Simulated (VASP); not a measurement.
# Ru2C5 (F-43m) in VASP: single point with PBE

Aim: the single point of Ru2C5 with PBE.

All numbers are computed with VASP 6.6.1; they aren't measurements. Logs are shortened: lines on timing, memory, paths and dates and some standing lists are left out, and cuts for length are marked.

### 1 The cell of the first run

Symmetry: F-43m, No. 216, cubic system. Conventional cell: a = 7.490 Å, b = 7.490 Å, c = 7.490 Å, α = 90.00°, β = 90.00°, γ = 90.00°. Within 4.1 Å of Ru (site symmetry -43m) lie 18 C at 3.14 to 3.74 Å and 4 Ru at 3.24 Å. Within 2.4 Å of Ru (site symmetry -43m) lie 4 C at 1.81 Å. C (site symmetry -43m) has 4 C at 1.44 Å within 1.9 Å. C (site symmetry 3m) has 1 C at 1.44 Å and 1 Ru at 1.81 Å within 1.9 Å.

The cell was generated, and may not be a known phase.

### 2 Single point, PBE

INCAR

```
SYSTEM = Ru2C5
PREC = Accurate ; ENCUT = 600
EDIFF = 1E-6 ; ISMEAR = 0
SIGMA = 0.2 ; LREAL = .False.
LASPH = .True. ; NELM = 120
ALGO = Normal ; ISIF = 2
LWAVE = .False. ; LCHARG = .True.
GGA = PE ; LELF = .True.
LVHAR = .True. ; NBANDS = 33
GGA_COMPAT = .False.
```

KPOINTS

```
Automatic mesh
0
Gamma
  4 4 4
  0 0 0
```

POSCAR

```
Ru2C5
1.0
    0.0000000000      3.7449962116      3.7449962116
    3.7449962116      0.0000000000      3.7449962116
    3.7449962116      3.7449962116      0.0000000000
Ru C
2 5
Direct
    0.5000000000      0.5000000000      0.5000000000
    0.2500000000      0.2500000000      0.2500000000
    0.0000000000      0.0000000000      0.0000000000
    0.1108397207      0.1108397207      0.1108397207
    0.1108397207      0.1108397207      0.6674808380
    0.1108397207      0.6674808380      0.1108397207
    0.6674808380      0.1108397207      0.1108397207
```

Potentials or basis: VASP PAW PBE potentials, release 64 (Ru_pv, C).

Run with:

```console
$ cat potpaw_PBE.64/Ru_pv/POTCAR potpaw_PBE.64/C/POTCAR > POTCAR
$ mpirun -np 1 vasp_std > vasp.out
```

OUTCAR:

```text
SYSTEM = Ru2C5
   PREC = Accurate
   ENCUT = 600
   EDIFF = 1E-6
   ISMEAR = 0
   LREAL = .False.
   LASPH = .True.
   NELM = 120
   ISIF = 2
   GGA = PE

 ion  position               nearest neighbor table
   1  0.500  0.500  0.500-   2 3.24   2 3.24   2 3.24   2 3.24
   2  0.250  0.250  0.250-   4 1.81   5 1.81   6 1.81   7 1.81   1 3.24   1 3.24   1 3.24   1 3.24

   3  0.000  0.000  0.000-   5 1.44   6 1.44   7 1.44   4 1.44
   4  0.111  0.111  0.111-   3 1.44   2 1.81
   5  0.111  0.111  0.667-   3 1.44   2 1.81
   6  0.111  0.667  0.111-   3 1.44   2 1.81
   7  0.667  0.111  0.111-   3 1.44   2 1.81

  LATTYP: Found a face centered cubic cell.
 ALAT       =     7.4899924232

  Lattice vectors:

 A1 = (   0.0000000000,   3.7449962116,   3.7449962116)
 A2 = (   3.7449962116,   0.0000000000,   3.7449962116)
 A3 = (   3.7449962116,   3.7449962116,   0.0000000000)

Analysis of symmetry for initial positions (statically):
=====================================================================
 Subroutine PRICEL returns:
 Original cell was already a primitive cell.

 Routine SETGRP: Setting up the symmetry group for a
 face centered cubic supercell.

 Subroutine GETGRP returns: Found 24 space group operations
 (whereof 24 operations were pure point group operations)
 out of a pool of 48 trial point group operations.

The static configuration has the point symmetry T_d .

Analysis of symmetry for dynamics (positions and initial velocities):
=====================================================================
 Subroutine PRICEL returns:
 Original cell was already a primitive cell.

 Routine SETGRP: Setting up the symmetry group for a
 face centered cubic supercell.

 Subroutine GETGRP returns: Found 24 space group operations
 (whereof 24 operations were pure point group operations)
 out of a pool of 48 trial point group operations.

The dynamic configuration has the point symmetry T_d .

 Subroutine INISYM returns: Found 24 space group operations
 (whereof 24 operations are pure point group operations),
 and found     1 'primitive' translations

----------------------------------------------------------------------------------------

                                     Primitive cell

  volume of cell :     105.0471

  direct lattice vectors                    reciprocal lattice vectors
     0.000000000  3.744996212  3.744996212    -0.133511484  0.133511484  0.133511484
     3.744996212  0.000000000  3.744996212     0.133511484 -0.133511484  0.133511484
     3.744996212  3.744996212  0.000000000     0.133511484  0.133511484 -0.133511484

  length of vectors
     5.296224433  5.296224433  5.296224433     0.231248673  0.231248673  0.231248673

  position of ions in fractional coordinates (direct lattice)
     0.500000000  0.500000000  0.500000000
     0.250000000  0.250000000  0.250000000
     0.000000000  0.000000000  0.000000000
     0.110839721  0.110839721  0.110839721
     0.110839721  0.110839721  0.667480838
     0.110839721  0.667480838  0.110839721
     0.667480838  0.110839721  0.110839721

  ion indices of the primitive-cell ions
   primitive index   ion index
                 1           1
                 2           2
                 3           3
                 4           4
                 5           5
                 6           6
                 7           7

----------------------------------------------------------------------------------------

 KPOINTS: Automatic mesh

Automatic generation of k-mesh.
 Grid dimensions read from file:
 generate k-points for:    4    4    4

 Generating k-lattice:

  Cartesian coordinates                     Fractional coordinates (reciprocal lattice)
    -0.033377871  0.033377871  0.033377871     0.250000000  0.000000000  0.000000000
     0.033377871 -0.033377871  0.033377871     0.000000000  0.250000000  0.000000000
     0.033377871  0.033377871 -0.033377871     0.000000000  0.000000000  0.250000000

  Length of vectors
     0.057812168  0.057812168  0.057812168

  Shift w.r.t. Gamma in fractional coordinates (k-lattice)
     0.000000000  0.000000000  0.000000000

 Subroutine IBZKPT returns following result:
 ===========================================

 Found      8 irreducible k-points:

 Following reciprocal coordinates:
            Coordinates               Weight
  0.000000  0.000000  0.000000      1.000000
  0.250000  0.000000  0.000000      8.000000
  0.500000  0.000000  0.000000      4.000000
  0.250000  0.250000  0.000000      6.000000
  0.500000  0.250000  0.000000     24.000000
 -0.250000  0.250000  0.000000     12.000000
  0.500000  0.500000  0.000000      3.000000
 -0.250000  0.500000  0.250000      6.000000
   k-points           NKPTS =      8   k-points in BZ     NKDIM =      8   number of bands    NBANDS=     33
   number of dos      NEDOS =    301   number of ions     NIONS =      7
   total plane-waves  NPLWV =  74088
   dimension x,y,z NGX =    42 NGY =   42 NGZ =   42
   dimension x,y,z NGXF=    84 NGYF=   84 NGZF=   84
   ions per type =               2   5
   NGX,Y,Z   is equivalent  to a cutoff of  13.18, 13.18, 13.18 a.u.
   NGXF,Y,Z  is equivalent  to a cutoff of  26.37, 26.37, 26.37 a.u.
 SYSTEM =  Ru2C5
   PREC   = accura    normal or accurate (medium, high low for compatibility)
   ISTART =      0    job   : 0-new  1-cont  2-samecut
   ICHARG =      2    charge: 1-file 2-atom 10-const
   ISPIN  =      1    spin polarized calculation?
   LNONCOLLINEAR =      F non collinear calculations
   LSORBIT =      F    spin-orbit coupling
   LASPH  =      T    aspherical Exc in radial PAW
   ENCUT  =  600.0 eV  44.10 Ry    6.64 a.u.  10.58 10.58 10.58*2*pi/ulx,y,z
   NELM   =    120;   NELMIN=  2; NELMDL= -5     # of ELM steps
   EDIFF  = 0.1E-05   stopping-criterion for ELM
   LREAL  =      F    real-space projection
   EDIFFG = 0.1E-04   stopping-criterion for IOM
   NSW    =      0    number of steps for IOM
   IBRION =     -1    ionic relax: 0-MD 1-quasi-New 2-CG
   NFREE  =      0    steps in history (QN), initial steepest desc. (CG)
   ISIF   =      2    stress and relaxation
   ISYM   =      2    0-nonsym 1-usesym 2-fastsym
   POTIM  = 0.5000    time-step for ionic-motion
   TEBEG  =    0.0;   TEEND  =   0.0 temperature during run
   PSTRESS=    0.0 pullay stress
   NELECT =      48.0000    total number of electrons
   NUPDOWN=      -1.0000    fix difference up-down
   EMIN   =  10.00;   EMAX   =-10.00  energy-range for DOS
   EFERMI =   0.00;   METHOD = LEGACY
   ISMEAR =     0;   SIGMA  =   0.20  broadening in eV -4-tet -1-fermi 0-gaus
   EFERMI_NEDOS =   21; number of points for ismear=-14 and -15
   IALGO  =     38    algorithm
   IMIX   =      4    mixing-type and parameters
     AMIX     =   0.40;   BMIX     =  1.00
     AMIX_MAG =   1.60;   BMIX_MAG =  1.00
  volume/ion in A,a.u.               =      15.01       101.27
  Fermi-wavevector in a.u.,A,eV,Ry     =   1.260938  2.382828 21.632795  1.589966
  Thomas-Fermi vector in A             =   2.394423
   LORBIT       =      0    0 simple, 1 ext, 2 COOP (PROOUT), +10 PAW based schemes
   GGA     = PE    functional components
   LHFCALC =     F    Hartree Fock is set to
   AEXX    =    0.0000 exact exchange contribution
   IVDW    =     0    specifies the selected vdW correction
   LEPSILON=     F    determine dielectric tensor
   LRPA    =     F    only Hartree local field effects (RPA)
 non-spin polarized calculation
 Gauss-broadening in eV      SIGMA  =   0.20
  energy-cutoff  :      600.00
  volume of cell :      105.05
 maximum number of plane-waves:      3521
   NGX = 21   NGY = 21   NGZ = 21

 number of electron      48.0000002 magnetization

 Free energy of the ion-electron system (eV)
  ---------------------------------------------------
  ext. energy  EPLUGINS =         0.00000000
  ---------------------------------------------------
  free energy    TOTEN  =       -49.51481882 eV

  energy without entropy =      -49.39645658  energy(sigma->0) =      -49.45563770

 E-fermi :   3.8939     XC(G=0):  -9.7582

 val. band max:        3.8701968224   @ k =  -0.2500   0.5000   0.2500
 cond. band min:       3.9965940219   @ k =   0.0000   0.0000   0.0000
 fundamental gap:      0.1263971995
 Fermi energy:         3.8938676083

 k-point     1 :       0.0000    0.0000    0.0000
  band No.  band energies     occupation
      1     -40.7167      2.00000
      2     -40.7167      2.00000
      3     -40.7167      2.00000
      4     -37.7804      2.00000
      5     -37.7804      2.00000
      6     -37.7804      2.00000
[... 25 lines left out ...]
     32       7.7852      0.00000
     33       7.7852      0.00000

 k-point     2 :       0.2500    0.0000    0.0000
  band No.  band energies     occupation
      1     -40.7169      2.00000
      2     -40.7168      2.00000
      3     -40.7168      2.00000
      4     -37.7806      2.00000
      5     -37.7805      2.00000
      6     -37.7805      2.00000
[... 25 lines left out ...]
     32       7.8111      0.00000
     33       7.8111      0.00000

 k-point     3 :       0.5000    0.0000    0.0000
  band No.  band energies     occupation
      1     -40.7169      2.00000
      2     -40.7168      2.00000
      3     -40.7168      2.00000
      4     -37.7806      2.00000
      5     -37.7804      2.00000
      6     -37.7804      2.00000
[... 25 lines left out ...]
     32       7.9060      0.00000
     33       7.9060      0.00000

 k-point     4 :       0.2500    0.2500    0.0000
  band No.  band energies     occupation
      1     -40.7168      2.00000
      2     -40.7168      2.00000
      3     -40.7168      2.00000
      4     -37.7806      2.00000
      5     -37.7804      2.00000
      6     -37.7804      2.00000
[... 25 lines left out ...]
     32       7.4464      0.00000
     33       7.4464      0.00000

 k-point     5 :       0.5000    0.2500    0.0000
  band No.  band energies     occupation
      1     -40.7170      2.00000
      2     -40.7169      2.00000
      3     -40.7168      2.00000
      4     -37.7807      2.00000
      5     -37.7804      2.00000
      6     -37.7804      2.00000
[... 25 lines left out ...]
     32       7.7047      0.00000
     33       7.7654      0.00000

 k-point     6 :      -0.2500    0.2500    0.0000
  band No.  band energies     occupation
      1     -40.7170      2.00000
      2     -40.7169      2.00000
      3     -40.7168      2.00000
      4     -37.7806      2.00000
      5     -37.7804      2.00000
      6     -37.7804      2.00000
[... 25 lines left out ...]
     32       7.5583      0.00000
     33       7.9307      0.00000

 k-point     7 :       0.5000    0.5000    0.0000
  band No.  band energies     occupation
      1     -40.7169      2.00000
      2     -40.7169      2.00000
      3     -40.7168      2.00000
      4     -37.7807      2.00000
      5     -37.7804      2.00000
      6     -37.7804      2.00000
[... 25 lines left out ...]
     32       7.5899      0.00000
     33       7.9525      0.00000

 k-point     8 :      -0.2500    0.5000    0.2500
  band No.  band energies     occupation
      1     -40.7170      2.00000
      2     -40.7170      2.00000
      3     -40.7168      2.00000
      4     -37.7807      2.00000
      5     -37.7804      2.00000
      6     -37.7804      2.00000
[... 25 lines left out ...]
     32       7.6301      0.00000
     33       8.2326      0.00000

------------------------ aborting loop because EDIFF is reached ----------------------------------------

  FORCE on cell =-STRESS in cart. coord.  units (eV):
  Direction    XX          YY          ZZ          XY          YZ          ZX
  --------------------------------------------------------------------------------------
  -------------------------------------------------------------------------------------
  Total        0.1660637      0.1660637      0.1660637     -0.0000000      0.0000000      0.0000000
  in kB        2.5328012      2.5328012      2.5328012     -0.0000000      0.0000000      0.0000000
  external PRESSURE =       2.5328012 kB  Pullay stress =       0.0000000 kB

 VOLUME and BASIS-vectors are now :
 -----------------------------------------------------------------------------
  energy-cutoff  :      600.00
  volume of cell :      105.05
      direct lattice vectors                 reciprocal lattice vectors
     0.000000000  3.744996212  3.744996212    -0.133511484  0.133511484  0.133511484
     3.744996212  0.000000000  3.744996212     0.133511484 -0.133511484  0.133511484
     3.744996212  3.744996212  0.000000000     0.133511484  0.133511484 -0.133511484

 POSITION                                       TOTAL-FORCE (eV/Angst)
 -----------------------------------------------------------------------------------
      3.74500      3.74500      3.74500         0.000000      0.000000      0.000000
      1.87250      1.87250      1.87250         0.000000      0.000000      0.000000
      0.00000      0.00000      0.00000         0.000000      0.000000      0.000000
      0.83019      0.83019      0.83019        -0.003271     -0.003271     -0.003271
      2.91481      2.91481      0.83019         0.003271      0.003271     -0.003271
      2.91481      0.83019      2.91481         0.003271     -0.003271      0.003271
      0.83019      2.91481      2.91481        -0.003271      0.003271      0.003271
 -----------------------------------------------------------------------------------
    total drift:                                0.000001      0.000001      0.000001

  FREE ENERGIE OF THE ION-ELECTRON SYSTEM (eV)
  ---------------------------------------------------
  free  energy   TOTEN  =       -49.5148188180 eV

  energy  without entropy=      -49.3964565764  energy(sigma->0) =      -49.45563770
```

Wall time 84 s (1 thread of Intel Xeon 8481C, shared host); peak memory 0.26 GiB.

Results:

| Item | Value |
| --- | --- |
| Free energy | -49.5148 eV |
| Pressure | 0.3 GPa |
| Largest force | 0.006 eV/Å |
| Band gap on the k mesh | zero (bands 24 and 25 overlap by 0.13 eV) |

Forces in eV/Å, atoms in the order of the input:
```
Ru   0.000  0.000  0.000
Ru   0.000  0.000  0.000
C    0.000  0.000  0.000
C   -0.003 -0.003 -0.003
C    0.003  0.003 -0.003
C    0.003 -0.003  0.003
C   -0.003  0.003  0.003
```

Caveat: the k points lie up to 0.36 Å⁻¹ apart.

The gap in the log of VASP goes by the Fermi energy; the results here count the filled bands.